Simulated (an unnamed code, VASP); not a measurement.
# Si5Ni in VASP and in the unnamed code

```
CELL_PARAMETERS angstrom
7.45769 0.27202 -0.35186
0.28807 7.35959 -0.09357
-0.36878 -0.09348 7.22423
ATOMIC_POSITIONS crystal
Si 0.71094 0.39992 0.81346
Si 0.32983 0.33254 0.87480
Si 0.77576 0.72307 0.34556
Si 0.40598 0.57514 0.12569
Si 0.70815 0.47107 0.13603
Si 0.95222 0.15494 0.47359
Si 0.99270 0.74443 0.13178
Si 0.44427 0.10541 0.56966
Si 0.77072 0.83509 0.87082
Si 0.76028 0.15840 0.18757
Si 0.88143 0.11280 0.77640
Si 0.07084 0.12021 0.07083
Si 0.14968 0.74750 0.67995
Si 0.20716 0.34000 0.50817
Si 0.44513 0.81179 0.89352
Si 0.54452 0.96362 0.29509
Si 0.19635 0.94165 0.43546
Si 0.43129 0.55728 0.66793
Si 0.86601 0.61748 0.65002
Si 0.12244 0.43357 0.14612
Ni 0.25458 0.61521 0.38937
Ni 0.57497 0.10489 0.86735
Ni 0.27187 0.87244 0.14471
Ni 0.22918 0.03861 0.81025
```

Alike in both runs: task single point; functional PBE; k mesh 4 × 5 × 5; occupations gaussian, width 0.1 eV; no spin polarisation.

```csv
,VASP,unnamed code
version,VASP 6.6.1,unnamed code
potentials or method,"VASP PAW PBE potentials, release 64 (Si, Ni)","scalar-relativistic, plane waves, PAW"
plane-wave cutoff (eV),520,420
valence electrons in the cell,120,152
```

```csv
,VASP,unnamed code,unnamed code less VASP
gap on the k mesh at the Fermi level (eV),none,none,-
rms of the force components (eV/Å),0.028,0.026,-0.0019
```

Atom by atom the forces differ by 0.007 eV/Å (rms over components). A gap of «none» marks a metal or a gap that the smearing closes. VASP's potentials hold 120 valence electrons a cell and the unnamed code's 152, so a difference there can come from the potentials and not from the codes.

How long it took:

- unnamed code: 286 s of wall time on 2 threads of an Intel Xeon at 2.5 GHz (Skylake/Cascade Lake), started by `dft run input.yaml --threads 2 --pin off --max-ram 5120MiB --backend cpu --events-out ev --progress --plain --runs-dir out`.

Each time is that of a single run on a host shared with other jobs, which can slow it. A run may also have computed things that aren't shown. The unnamed code was a development build.
